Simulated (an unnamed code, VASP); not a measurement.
Two plane-wave programs on SrMg2O3

Contents of INCAR:

```
SYSTEM = SrMg2O3
PREC = Accurate
ENCUT = 520
EDIFF = 1E-7
ISMEAR = 0
SIGMA = 0.01
LREAL = .False.
LASPH = .True.
NELM = 80
ALGO = Normal
ISIF = 2
LWAVE = .False.
LCHARG = .False.
GGA = PE
NBANDS = 25
```

File KPOINTS:

```
Automatic mesh
0
Gamma
  8 8 8
  0 0 0
```

File POSCAR:

```
SrMg2O3
1.0
   -1.6467298782      1.6467298782      6.6945544076
    1.6467298782     -1.6467298782      6.6945544076
    1.6467298782      1.6467298782     -6.6945544076
Mg O Sr
2 3 1
Direct
    0.8250995662      0.8250995662      0.0000000000
    0.1749004338      0.1749004338      0.0000000000
    0.6785132757      0.6785132757      0.0000000000
    0.0000000000      0.0000000000      0.0000000000
    0.3214867243      0.3214867243      0.0000000000
    0.5000000000      0.5000000000      0.0000000000
```

Input for the unnamed code:

```yaml
crystal:
  lattice:
    - [-1.6467298782, 1.6467298782, 6.6945544076]
    - [1.6467298782, -1.6467298782, 6.6945544076]
    - [1.6467298782, 1.6467298782, -6.6945544076]
  atoms:
    - { symbol: Mg, position: [0.8250995662, 0.8250995662, 0.0] }
    - { symbol: O, position: [0.6785132757, 0.6785132757, 0.0] }
    - { symbol: Mg, position: [0.1749004338, 0.1749004338, 0.0] }
    - { symbol: O, position: [0.0, 0.0, 0.0] }
    - { symbol: Sr, position: [0.5, 0.5, 0.0] }
    - { symbol: O, position: [0.3214867243, 0.3214867243, 0.0] }
kpoints:
  mp_grid: { grid: [8, 8, 8] }
hamiltonian:
  xc: pbe
scf:
  occupations: { method: fixed }
  n_extra_bands: 5
output:
  forces: true
  stress: true
  eigenvalues: true
```

Alike in both runs: task single point; functional PBE; k mesh 8 × 8 × 8; no spin polarisation.

|  | VASP | unnamed code |
| --- | --- | --- |
| version | VASP 6.6.1 | unnamed code |
| potentials or method | VASP PAW PBE potentials, release 64 (Mg, O, Sr_sv) | plane waves, PAW |
| plane-wave cutoff (eV) | 520 | 420 |
| occupations | gaussian, width 0.01 eV | fixed |
| valence electrons in the cell | 32 | 48 |

|  | VASP | unnamed code | unnamed code less VASP |
| --- | --- | --- | --- |
| gap on the k mesh at the Fermi level (eV) | 2.51 | 2.53 | +0.020 |
| pressure (GPa) | 8.4 | 8.0 | -0.36 |
| rms of the force components (eV/Å) | 0.096 | 0.102 | +0.0064 |

VASP's potentials hold 32 valence electrons a cell and the unnamed code's 48, so a difference there can come from the potentials and not from the codes.

Run times:

- unnamed code: 3.5 s of wall time on 2 threads of an Arm Neoverse V1, started by `dft run input.yaml --threads 2 --pin off --max-ram 3686MiB --backend cpu --events-out ev --progress --plain --runs-dir out`.

Each time is that of a single run on a shared host, so it is rough. A run may also have computed things that aren't shown. The unnamed code was a development build.
